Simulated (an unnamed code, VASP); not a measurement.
**TiNi in VASP and in the unnamed code**

```
CELL_PARAMETERS angstrom
4.16618 0.00000 0.00000
0.00000 2.91222 0.00000
0.00000 0.00000 4.67672
ATOMIC_POSITIONS crystal
Ni 0.75000 0.00000 0.82097
Ni 0.25000 0.00000 0.17903
Ti 0.75000 0.50000 0.27441
Ti 0.25000 0.50000 0.72559
```

Change from the starting cell: volume scaled by 1.06.

Alike in both runs: task single point; functional PBEsol; k mesh 7 × 9 × 6; occupations fermi-dirac, width 0.05 eV; collinear spin.

|  | VASP | unnamed code |
| --- | --- | --- |
| version | VASP 6.6.1 | unnamed code |
| potentials or method | VASP PAW PBE potentials, release 64 (Ni, Ti_sv), cutoff 550 eV | all-electron LAPW, scalar-relativistic |

The unnamed code gave:

| Item | Value |
| --- | --- |
| gap on the k mesh at the Fermi level (eV) | none |
| pressure (GPa) | -11.3 |
| traceless stress, the component that is largest in VASP (GPa) | 0.44 |
| rms of the force components (eV/Å) | 0.103 |
| net moment per atom (μB) | 0.00 |

Q: What did VASP give for the same quantities?

A: gap on the k mesh at the Fermi level (eV): none; pressure (GPa): -11.2; traceless stress, the component that is largest in VASP (GPa): 0.45; rms of the force components (eV/Å): 0.100; net moment per atom (μB): 0.00.

VASP's potentials were made for PBE, not for PBEsol. Atom by atom the forces differ by 0.005 eV/Å (rms over components). A gap of «none» marks a metal or a gap that the smearing closes. The unnamed code ran all-electron here, and VASP with PAW potentials.

Time and hardware:

|  | VASP | unnamed code |
| --- | --- | --- |
| wall time | not given | 39 s |
| run on | 4 cores (one MPI rank each) | 4 threads |
| processor | AMD EPYC 7R13 (Zen 3) | Arm Neoverse V1 |
| launch command | `mpirun -np 4 vasp_std > vasp.out` | `dft run input.yaml --threads 4 --pin off --max-ram 12288MiB --backend cpu --events-out ev --progress --plain --runs-dir out` |

Each run was timed once on a host shared with other jobs, which can slow it. A time includes anything else that the run computed. The unnamed code was a development build. These times show the scale of the cost.
